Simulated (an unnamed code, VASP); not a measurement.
## Two plane-wave programs on BeS

```xyz
16
Lattice="5.7313 0.0000 0.0000 0.0000 11.9573 0.0000 0.0000 0.0000 3.4536" Properties=species:S:1:pos:R:3 pbc="T T T"
Be    4.7964    7.9744    0.0000
Be    1.9308    9.9615    0.0000
Be    4.8081   10.8996    1.7268
Be    1.9424    7.0364    1.7268
Be    0.9349    3.9829    0.0000
Be    3.8005    1.9958    0.0000
Be    0.9232    1.0577    1.7268
Be    3.7889    4.9209    1.7268
S     4.0591    9.9649    0.0000
S     1.1935    7.9711    0.0000
S     4.0698    7.0281    1.7268
S     1.2042   10.9079    1.7268
S     1.6722    1.9924    0.0000
S     4.5378    3.9862    0.0000
S     1.6615    4.9292    1.7268
S     4.5271    1.0494    1.7268
```

Alike in both runs: functional PBE; k mesh 4 × 2 × 8; occupations gaussian, width 0.02 eV; no spin polarisation.

The unnamed code relaxed the structure, and its values are those at the end. VASP's run is a single point on that final structure, the one shown.

|  | VASP | unnamed code |
| --- | --- | --- |
| version | VASP 6.6.1 | unnamed code |
| potentials or method | VASP PAW PBE potentials, release 64 (Be, S) | scalar-relativistic, plane waves, PAW |
| plane-wave cutoff (eV) | 520 | 420 |
| valence electrons in the cell | 64 | 64 |

```csv
,VASP,unnamed code,unnamed code less VASP
gap on the k mesh at the Fermi level (eV),3.73,3.72,-0.006
least direct gap on the mesh (eV),4.07,4.06,-0.009
pressure (GPa),0.0,0.0,-0.01
```

How long it took:

|  | unnamed code | VASP |
| --- | --- | --- |
| wall time | 42 s | not given |
| run on | 1 thread | 1 core |
| processor | Intel Xeon 6975P-C (Granite Rapids) | AMD EPYC 9R14 (Zen 4) |
| launch command | `dft run input.yaml --threads 1 --pin off --max-ram 2560MiB --backend cpu --events-out ev --progress --plain --runs-dir out` | `mpirun -np 1 vasp_std > vasp.out` |

Each run was timed once on a shared host, so it is rough. The unnamed code's time covers its whole relaxation, of 3 steps. The unnamed code was a development build. These times show the scale of the cost.
